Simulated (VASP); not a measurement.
# TaBe (Pm-3m) in VASP: further runs

The runs below take TaBe through single point, relaxation of cell and atoms, with PBE.

All numbers are computed with VASP 6.6.1; they aren't measurements. Logs are shortened: lines on timing, memory, paths and dates and some standing lists are left out, and cuts for length are marked.

## Step 1: The cell of the first run

Symmetry: Pm-3m, No. 221, cubic system. The conventional cell has a = 2.921 Å, b = 2.921 Å, c = 2.921 Å, α = 90.00°, β = 90.00°, γ = 90.00°. Within 3.3 Å of Ta (site symmetry m-3m) lie 8 Be at 2.53 Å and 6 Ta at 2.92 Å. Within 3.3 Å of Be (site symmetry m-3m) lie 8 Ta at 2.53 Å and 6 Be at 2.92 Å.

## Step 2: Single point, PBE

Contents of INCAR:

```
PREC = Accurate ; ENCUT = 520
EDIFF = 1E-7 ; ISMEAR = 0
SIGMA = 0.1 ; LREAL = False
LASPH = True ; NELM = 100
ALGO = Normal ; ISIF = 2
LWAVE = False ; LCHARG = False
GGA = PE ; NBANDS = 14
```

Contents of KPOINTS:

```
Automatic mesh
0
Gamma
  6 6 6
```

Contents of POSCAR:

```
TaBe
1.0
    2.9205902687      0.0000000000      0.0000000000
    0.0000000000      2.9205902687      0.0000000000
    0.0000000000      0.0000000000      2.9205902687
Ta Be
1 1
Direct
    0.0000000000      0.0000000000      0.0000000000
    0.5000000000      0.5000000000      0.5000000000
```

Potentials or basis: VASP PAW PBE potentials, release 64 (Ta_pv, Be).

On the command line:

```sh
> cat potpaw_PBE.64/Ta_pv/POTCAR potpaw_PBE.64/Be/POTCAR > POTCAR
> mpirun -np 1 vasp_std > vasp.out
```

OUTCAR:

```text
PREC = Accurate
   ENCUT = 520
   EDIFF = 1E-7
   ISMEAR = 0
   LREAL = False
   LASPH = True
   NELM = 100
   ISIF = 2
   GGA = PE

 ion  position               nearest neighbor table
   1  0.000  0.000  0.000-   2 2.53   2 2.53   2 2.53   2 2.53   2 2.53   2 2.53   2 2.53   2 2.53

   2  0.500  0.500  0.500-   1 2.53   1 2.53   1 2.53   1 2.53   1 2.53   1 2.53   1 2.53   1 2.53

  LATTYP: Found a simple cubic cell.
 ALAT       =     2.9205902687

  Lattice vectors:

 A1 = (   2.9205902687,   0.0000000000,   0.0000000000)
 A2 = (   0.0000000000,   2.9205902687,   0.0000000000)
 A3 = (   0.0000000000,   0.0000000000,   2.9205902687)

Analysis of symmetry for initial positions (statically):
=====================================================================
 Subroutine PRICEL returns:
 Original cell was already a primitive cell.

 Routine SETGRP: Setting up the symmetry group for a
 simple cubic supercell.

 Subroutine GETGRP returns: Found 48 space group operations
 (whereof 48 operations were pure point group operations)
 out of a pool of 48 trial point group operations.

The static configuration has the point symmetry O_h .

Analysis of symmetry for dynamics (positions and initial velocities):
=====================================================================
 Subroutine PRICEL returns:
 Original cell was already a primitive cell.

 Routine SETGRP: Setting up the symmetry group for a
 simple cubic supercell.

 Subroutine GETGRP returns: Found 48 space group operations
 (whereof 48 operations were pure point group operations)
 out of a pool of 48 trial point group operations.

The dynamic configuration has the point symmetry O_h .

 Subroutine INISYM returns: Found 48 space group operations
 (whereof 48 operations are pure point group operations),
 and found     1 'primitive' translations

----------------------------------------------------------------------------------------

                                     Primitive cell

  volume of cell :      24.9122

  direct lattice vectors                    reciprocal lattice vectors
     2.920590269  0.000000000  0.000000000     0.342396539  0.000000000  0.000000000
     0.000000000  2.920590269  0.000000000     0.000000000  0.342396539  0.000000000
     0.000000000  0.000000000  2.920590269     0.000000000  0.000000000  0.342396539

  length of vectors
     2.920590269  2.920590269  2.920590269     0.342396539  0.342396539  0.342396539

  position of ions in fractional coordinates (direct lattice)
     0.000000000  0.000000000  0.000000000
     0.500000000  0.500000000  0.500000000

  ion indices of the primitive-cell ions
   primitive index   ion index
                 1           1
                 2           2

----------------------------------------------------------------------------------------

 KPOINTS: Automatic mesh

Automatic generation of k-mesh.
 Grid dimensions read from file:
 generate k-points for:    6    6    6

 Generating k-lattice:

  Cartesian coordinates                     Fractional coordinates (reciprocal lattice)
     0.057066090  0.000000000  0.000000000     0.166666667  0.000000000  0.000000000
     0.000000000  0.057066090  0.000000000     0.000000000  0.166666667  0.000000000
     0.000000000  0.000000000  0.057066090     0.000000000  0.000000000  0.166666667

  Length of vectors
     0.057066090  0.057066090  0.057066090

  Shift w.r.t. Gamma in fractional coordinates (k-lattice)
     0.000000000  0.000000000  0.000000000

 Subroutine IBZKPT returns following result:
 ===========================================

 Found     20 irreducible k-points:

 Following reciprocal coordinates:
            Coordinates               Weight
  0.000000  0.000000  0.000000      1.000000
  0.166667  0.000000  0.000000      6.000000
  0.333333  0.000000  0.000000      6.000000
  0.500000  0.000000  0.000000      3.000000
  0.166667  0.166667  0.000000     12.000000
  0.333333  0.166667  0.000000     24.000000
[... 12 lines left out ...]
  0.500000  0.500000  0.333333      6.000000
  0.500000  0.500000  0.500000      1.000000
   k-points           NKPTS =     20   k-points in BZ     NKDIM =     20   number of bands    NBANDS=     14
   number of dos      NEDOS =    301   number of ions     NIONS =      2
   total plane-waves  NPLWV =  13824
   dimension x,y,z NGX =    24 NGY =   24 NGZ =   24
   dimension x,y,z NGXF=    48 NGYF=   48 NGZF=   48
   ions per type =               1   1
   NGX,Y,Z   is equivalent  to a cutoff of  13.66, 13.66, 13.66 a.u.
   NGXF,Y,Z  is equivalent  to a cutoff of  27.32, 27.32, 27.32 a.u.
 SYSTEM =  unknown system
   PREC   = accura    normal or accurate (medium, high low for compatibility)
   ISTART =      0    job   : 0-new  1-cont  2-samecut
   ICHARG =      2    charge: 1-file 2-atom 10-const
   ISPIN  =      1    spin polarized calculation?
   LNONCOLLINEAR =      F non collinear calculations
   LSORBIT =      F    spin-orbit coupling
   LASPH  =      T    aspherical Exc in radial PAW
   ENCUT  =  520.0 eV  38.22 Ry    6.18 a.u.   5.43  5.43  5.43*2*pi/ulx,y,z
   NELM   =    100;   NELMIN=  2; NELMDL= -5     # of ELM steps
   EDIFF  = 0.1E-06   stopping-criterion for ELM
   LREAL  =      F    real-space projection
   EDIFFG = 0.1E-05   stopping-criterion for IOM
   NSW    =      0    number of steps for IOM
   IBRION =     -1    ionic relax: 0-MD 1-quasi-New 2-CG
   NFREE  =      0    steps in history (QN), initial steepest desc. (CG)
   ISIF   =      2    stress and relaxation
   ISYM   =      2    0-nonsym 1-usesym 2-fastsym
   POTIM  = 0.5000    time-step for ionic-motion
   TEBEG  =    0.0;   TEEND  =   0.0 temperature during run
   PSTRESS=    0.0 pullay stress
   NELECT =      13.0000    total number of electrons
   NUPDOWN=      -1.0000    fix difference up-down
   EMIN   =  10.00;   EMAX   =-10.00  energy-range for DOS
   EFERMI =   0.00;   METHOD = LEGACY
   ISMEAR =     0;   SIGMA  =   0.10  broadening in eV -4-tet -1-fermi 0-gaus
   EFERMI_NEDOS =   21; number of points for ismear=-14 and -15
   IALGO  =     38    algorithm
   IMIX   =      4    mixing-type and parameters
     AMIX     =   0.40;   BMIX     =  1.00
     AMIX_MAG =   1.60;   BMIX_MAG =  1.00
  volume/ion in A,a.u.               =      12.46        84.06
  Fermi-wavevector in a.u.,A,eV,Ry     =   1.318010  2.490677 23.635359  1.737150
  Thomas-Fermi vector in A             =   2.448010
   LORBIT       =      0    0 simple, 1 ext, 2 COOP (PROOUT), +10 PAW based schemes
   GGA     = PE    functional components
   LHFCALC =     F    Hartree Fock is set to
   AEXX    =    0.0000 exact exchange contribution
   IVDW    =     0    specifies the selected vdW correction
   LEPSILON=     F    determine dielectric tensor
   LRPA    =     F    only Hartree local field effects (RPA)
 non-spin polarized calculation
 Gauss-broadening in eV      SIGMA  =   0.10
  energy-cutoff  :      520.00
  volume of cell :       24.91
 maximum number of plane-waves:       691
 NGX is ok and might be reduce to    24

 number of electron      13.0000004 magnetization

 Free energy of the ion-electron system (eV)
  ---------------------------------------------------
  ext. energy  EPLUGINS =         0.00000000
  ---------------------------------------------------
  free energy    TOTEN  =       -15.24090404 eV

  energy without entropy =      -15.22022329  energy(sigma->0) =      -15.23056367

 E-fermi :   6.4936     XC(G=0): -12.1879

 val. band max:        6.4917614755   @ k =   0.3333   0.3333   0.0000
 cond. band min:       6.5198129999   @ k =   0.3333   0.3333   0.1667
 fundamental gap:      0.0280515244
 Fermi energy:         6.4935858719

 k-point     1 :       0.0000    0.0000    0.0000
  band No.  band energies     occupation
      1     -27.2730      2.00000
      2     -27.2730      2.00000
      3     -27.2730      2.00000
      4      -2.9594      2.00000
      5       3.7700      2.00000
      6       3.7700      2.00000
      7      10.8618      0.00000
      8      10.8618      0.00000
      9      10.8618      0.00000
     10      11.7776      0.00000
     11      11.7776      0.00000
     12      11.7776      0.00000
     13      20.7915      0.00000
     14      22.3642      0.00000

 k-point     2 :       0.1667    0.0000    0.0000
  band No.  band energies     occupation
      1     -27.4577      2.00000
      2     -27.2562      2.00000
      3     -27.2562      2.00000
      4      -2.3578      2.00000
      5       3.9848      2.00000
      6       4.0034      2.00000
      7       8.8359      0.00000
      8       8.8359      0.00000
      9      10.9689      0.00000
     10      11.1963      0.00000
     11      14.0722      0.00000
     12      14.0722      0.00000
     13      20.2835      0.00000
     14      20.7933      0.00000

 k-point     3 :       0.3333    0.0000    0.0000
  band No.  band energies     occupation
      1     -27.8118      2.00000
      2     -27.2224      2.00000
      3     -27.2224      2.00000
      4      -0.9303      2.00000
      5       3.6323      2.00000
      6       4.5332      2.00000
      7       7.1504      0.00000
      8       7.1504      0.00000
      9      11.1927      0.00000
     10      11.7262      0.00000
     11      16.7835      0.00000
     12      16.7835      0.00000
     13      17.3154      0.00000
     14      20.7895      0.00000
[... 256 lines left out ...]
 k-point    19 :       0.5000    0.5000    0.3333
  band No.  band energies     occupation
      1     -27.8146      2.00000
      2     -27.8146      2.00000
      3     -27.6342      2.00000
      4       1.6183      2.00000
      5       2.4585      2.00000
      6       2.4585      2.00000
      7       9.0596      0.00000
      8      10.6858      0.00000
      9      12.4079      0.00000
     10      12.4079      0.00000
     11      13.4537      0.00000
     12      16.0694      0.00000
     13      18.8699      0.00000
     14      20.0243      0.00000

 k-point    20 :       0.5000    0.5000    0.5000
  band No.  band energies     occupation
      1     -27.7904      2.00000
      2     -27.7904      2.00000
      3     -27.7904      2.00000
      4       1.8601      2.00000
      5       1.8601      2.00000
      6       1.8601      2.00000
      7       9.8534      0.00000
      8      13.5133      0.00000
      9      13.5133      0.00000
     10      13.6692      0.00000
     11      13.6692      0.00000
     12      13.6692      0.00000
     13      18.9337      0.00000
     14      18.9337      0.00000

------------------------ aborting loop because EDIFF is reached ----------------------------------------

  FORCE on cell =-STRESS in cart. coord.  units (eV):
  Direction    XX          YY          ZZ          XY          YZ          ZX
  --------------------------------------------------------------------------------------
  -------------------------------------------------------------------------------------
  Total        2.4354718      2.4354718      2.4354718      0.0000000      0.0000000     -0.0000000
  in kB      156.6324632    156.6324632    156.6324632      0.0000000      0.0000000     -0.0000000
  external PRESSURE =     156.6324632 kB  Pullay stress =       0.0000000 kB

 VOLUME and BASIS-vectors are now :
 -----------------------------------------------------------------------------
  energy-cutoff  :      520.00
  volume of cell :       24.91
      direct lattice vectors                 reciprocal lattice vectors
     2.920590269  0.000000000  0.000000000     0.342396539  0.000000000  0.000000000
     0.000000000  2.920590269  0.000000000     0.000000000  0.342396539  0.000000000
     0.000000000  0.000000000  2.920590269     0.000000000  0.000000000  0.342396539

 POSITION                                       TOTAL-FORCE (eV/Angst)
 -----------------------------------------------------------------------------------
      0.00000      0.00000      0.00000         0.000000      0.000000      0.000000
      1.46030      1.46030      1.46030         0.000000      0.000000      0.000000
 -----------------------------------------------------------------------------------
    total drift:                                0.000000      0.000000      0.000000

  FREE ENERGIE OF THE ION-ELECTRON SYSTEM (eV)
  ---------------------------------------------------
  free  energy   TOTEN  =       -15.2409040447 eV

  energy  without entropy=      -15.2202232870  energy(sigma->0) =      -15.23056367
```

Run time: 16 s. Hardware: 1 thread of Oxide Virtual Turin-like, shared host; peak memory 0.1 GiB.

Results:

```yaml
Free_energy: -15.2409 eV
Pressure: 15.7 GPa
Band_gap_on_the_k_mesh: zero (an odd number of electrons rules out a gap without spin polarisation)
```

Caveat: the cell stands under pressure; spin-orbit coupling is left out, which moves the levels of the heavy elements.

(Part 1 of 2 ends here.)

The gap in the log of VASP goes by the Fermi energy; the results here count the filled bands.